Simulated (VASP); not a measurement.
# HgTe (F-43m) in VASP: single point with LDA

Aim: the single point of HgTe with LDA.

Program: VASP 6.6.1. These are calculated values, not measurements. Logs are shortened: lines on timing, memory, paths and dates and some standing lists are left out, and cuts for length are marked.

**1. The cell of the first run**

It takes space group F-43m (No. 216, cubic). The conventional cell has a = 6.460 Å, b = 6.460 Å, c = 6.460 Å, α = 90.00°, β = 90.00°, γ = 90.00°. Hg (site symmetry -43m) has 4 Te at 2.80 Å within 3.7 Å. Te (site symmetry -43m) has 4 Hg at 2.80 Å within 3.7 Å.

**2. Single point, LDA**

Input file INCAR:

```
PREC = Accurate ; ENCUT = 500
EDIFF = 1E-6 ; ISMEAR = 0
SIGMA = 0.1 ; LREAL = F
LASPH = T ; NELM = 120
ALGO = Normal ; ISIF = 2
LWAVE = F ; LCHARG = F
GGA = CA ; NBANDS = 16
GGA_COMPAT = F
```

Input file KPOINTS:

```
Automatic mesh
0
Gamma
  6 6 6
```

Input file POSCAR:

```
HgTe
1.0
    0.0000000000      3.2300000000      3.2300000000
    3.2300000000      0.0000000000      3.2300000000
    3.2300000000      3.2300000000      0.0000000000
Hg Te
1 1
Direct
    0.0000000000      0.0000000000      0.0000000000
    0.2500000000      0.2500000000      0.2500000000
```

Potentials or basis: VASP PAW LDA potentials, release 64 (Hg, Te).

Started as:

```
> cat potpaw_LDA.64/Hg/POTCAR potpaw_LDA.64/Te/POTCAR > POTCAR
> mpirun -np 1 vasp_std > vasp.out
```

OUTCAR:

```text
PREC = Accurate
   ENCUT = 500
   EDIFF = 1E-6
   ISMEAR = 0
   LREAL = F
   LASPH = T
   NELM = 120
   ISIF = 2
   GGA = CA

 ion  position               nearest neighbor table
   1  0.000  0.000  0.000-   2 2.80   2 2.80   2 2.80   2 2.80
   2  0.250  0.250  0.250-   1 2.80   1 2.80   1 2.80   1 2.80

  LATTYP: Found a face centered cubic cell.
 ALAT       =     6.4600000000

  Lattice vectors:

 A1 = (   0.0000000000,   3.2300000000,   3.2300000000)
 A2 = (   3.2300000000,   0.0000000000,   3.2300000000)
 A3 = (   3.2300000000,   3.2300000000,   0.0000000000)

Analysis of symmetry for initial positions (statically):
=====================================================================
 Subroutine PRICEL returns:
 Original cell was already a primitive cell.

 Routine SETGRP: Setting up the symmetry group for a
 face centered cubic supercell.

 Subroutine GETGRP returns: Found 24 space group operations
 (whereof 24 operations were pure point group operations)
 out of a pool of 48 trial point group operations.

The static configuration has the point symmetry T_d .

Analysis of symmetry for dynamics (positions and initial velocities):
=====================================================================
 Subroutine PRICEL returns:
 Original cell was already a primitive cell.

 Routine SETGRP: Setting up the symmetry group for a
 face centered cubic supercell.

 Subroutine GETGRP returns: Found 24 space group operations
 (whereof 24 operations were pure point group operations)
 out of a pool of 48 trial point group operations.

The dynamic configuration has the point symmetry T_d .

 Subroutine INISYM returns: Found 24 space group operations
 (whereof 24 operations are pure point group operations),
 and found     1 'primitive' translations

----------------------------------------------------------------------------------------

                                     Primitive cell

  volume of cell :      67.3965

  direct lattice vectors                    reciprocal lattice vectors
     0.000000000  3.230000000  3.230000000    -0.154798762  0.154798762  0.154798762
     3.230000000  0.000000000  3.230000000     0.154798762 -0.154798762  0.154798762
     3.230000000  3.230000000  0.000000000     0.154798762  0.154798762 -0.154798762

  length of vectors
     4.567909806  4.567909806  4.567909806     0.268119320  0.268119320  0.268119320

  position of ions in fractional coordinates (direct lattice)
     0.000000000  0.000000000  0.000000000
[... 69 lines left out ...]
   EDIFF  = 0.1E-05   stopping-criterion for ELM
   LREAL  =      F    real-space projection
   EDIFFG = 0.1E-04   stopping-criterion for IOM
   NSW    =      0    number of steps for IOM
   IBRION =     -1    ionic relax: 0-MD 1-quasi-New 2-CG
   NFREE  =      0    steps in history (QN), initial steepest desc. (CG)
   ISIF   =      2    stress and relaxation
   ISYM   =      2    0-nonsym 1-usesym 2-fastsym
   POTIM  = 0.5000    time-step for ionic-motion
   TEBEG  =    0.0;   TEEND  =   0.0 temperature during run
   PSTRESS=    0.0 pullay stress
   NELECT =      18.0000    total number of electrons
   NUPDOWN=      -1.0000    fix difference up-down
   EMIN   =  10.00;   EMAX   =-10.00  energy-range for DOS
   EFERMI =   0.00;   METHOD = LEGACY
   ISMEAR =     0;   SIGMA  =   0.10  broadening in eV -4-tet -1-fermi 0-gaus
   EFERMI_NEDOS =   21; number of points for ismear=-14 and -15
   IALGO  =     38    algorithm
   IMIX   =      4    mixing-type and parameters
     AMIX     =   0.40;   BMIX     =  1.00
     AMIX_MAG =   1.60;   BMIX_MAG =  1.00
  volume/ion in A,a.u.               =      33.70       227.41
  Fermi-wavevector in a.u.,A,eV,Ry     =   1.054273  1.992287 15.122765  1.111492
  Thomas-Fermi vector in A             =   2.189427
   LORBIT       =      0    0 simple, 1 ext, 2 COOP (PROOUT), +10 PAW based schemes
   GGA     = CA    functional components
   LHFCALC =     F    Hartree Fock is set to
   AEXX    =    0.0000 exact exchange contribution
   IVDW    =     0    specifies the selected vdW correction
   LEPSILON=     F    determine dielectric tensor
   LRPA    =     F    only Hartree local field effects (RPA)
 non-spin polarized calculation
 Gauss-broadening in eV      SIGMA  =   0.10
  energy-cutoff  :      500.00
  volume of cell :       67.40
 maximum number of plane-waves:      1724
 NGX is ok and might be reduce to    36

 number of electron      18.0000001 magnetization

 Free energy of the ion-electron system (eV)
  ---------------------------------------------------
  ext. energy  EPLUGINS =         0.00000000
  ---------------------------------------------------
  free energy    TOTEN  =        -5.02498236 eV

  energy without entropy =       -5.02426808  energy(sigma->0) =       -5.02462522

 E-fermi :   2.9580     XC(G=0):  -9.1064

 val. band max:        2.9275831959   @ k =   0.0000   0.0000   0.0000
 cond. band min:       3.5233817901   @ k =   0.5000   0.0000   0.0000
 fundamental gap:      0.5957985942
 Fermi energy:         2.9580423913

 k-point     1 :       0.0000    0.0000    0.0000
  band No.  band energies     occupation
      1      -9.1257      2.00000
      2      -4.4625      2.00000
      3      -4.4625      2.00000
      4      -4.4625      2.00000
      5      -3.9282      2.00000
      6      -3.9282      2.00000
[... 281 lines left out ...]
      3      -4.1768      2.00000
      4      -4.0521      2.00000
      5      -3.9121      2.00000
      6      -3.3516      2.00000
[... 8 lines left out ...]
     15      13.7240      0.00000
     16      13.9839      0.00000

------------------------ aborting loop because EDIFF is reached ----------------------------------------

  FORCE on cell =-STRESS in cart. coord.  units (eV):
  Direction    XX          YY          ZZ          XY          YZ          ZX
  --------------------------------------------------------------------------------------
  -------------------------------------------------------------------------------------
  Total       -0.0910669     -0.0910669     -0.0910669      0.0000000      0.0000000      0.0000000
  in kB       -2.1648790     -2.1648790     -2.1648790      0.0000000      0.0000000      0.0000000
  external PRESSURE =      -2.1648790 kB  Pullay stress =       0.0000000 kB

 VOLUME and BASIS-vectors are now :
 -----------------------------------------------------------------------------
  energy-cutoff  :      500.00
  volume of cell :       67.40
      direct lattice vectors                 reciprocal lattice vectors
     0.000000000  3.230000000  3.230000000    -0.154798762  0.154798762  0.154798762
     3.230000000  0.000000000  3.230000000     0.154798762 -0.154798762  0.154798762
     3.230000000  3.230000000  0.000000000     0.154798762  0.154798762 -0.154798762

 POSITION                                       TOTAL-FORCE (eV/Angst)
 -----------------------------------------------------------------------------------
      0.00000      0.00000      0.00000        -0.000000     -0.000000     -0.000000
      1.61500      1.61500      1.61500         0.000000      0.000000      0.000000
 -----------------------------------------------------------------------------------
    total drift:                               -0.000000     -0.000000     -0.000000

  FREE ENERGIE OF THE ION-ELECTRON SYSTEM (eV)
  ---------------------------------------------------
  free  energy   TOTEN  =        -5.0249823573 eV

  energy  without entropy=       -5.0242680822  energy(sigma->0) =       -5.02462522
```

stdout:

```text
POSCAR found type information on POSCAR HgTe
 POSCAR found :  2 types and       2 ions
 scaLAPACK will be used
 LDA part: xc-table for (Slater(with rela. corr.)+CA(PZ))
 , standard interpolation
 POSCAR, INCAR and KPOINTS ok, starting setup
 FFT: planning ... GRIDC
 FFT: planning ... GRID_SOFT
 FFT: planning ... GRID
 WAVECAR not read
 entering main loop
```

Wall time 36 s (1 thread of Intel Xeon (Emerald Rapids), shared host); peak memory 0.17 GiB.

Results:

* Free energy: -5.0250 eV
* Pressure: -0.2 GPa
* Band gap on the k mesh: zero (filled and empty bands touch)

Caveat: semilocal functionals underestimate gaps, and a narrow one can read as zero; spin-orbit coupling is left out, which moves the levels of the heavy elements.

The gap in the log of VASP goes by the Fermi energy; the results here count the filled bands.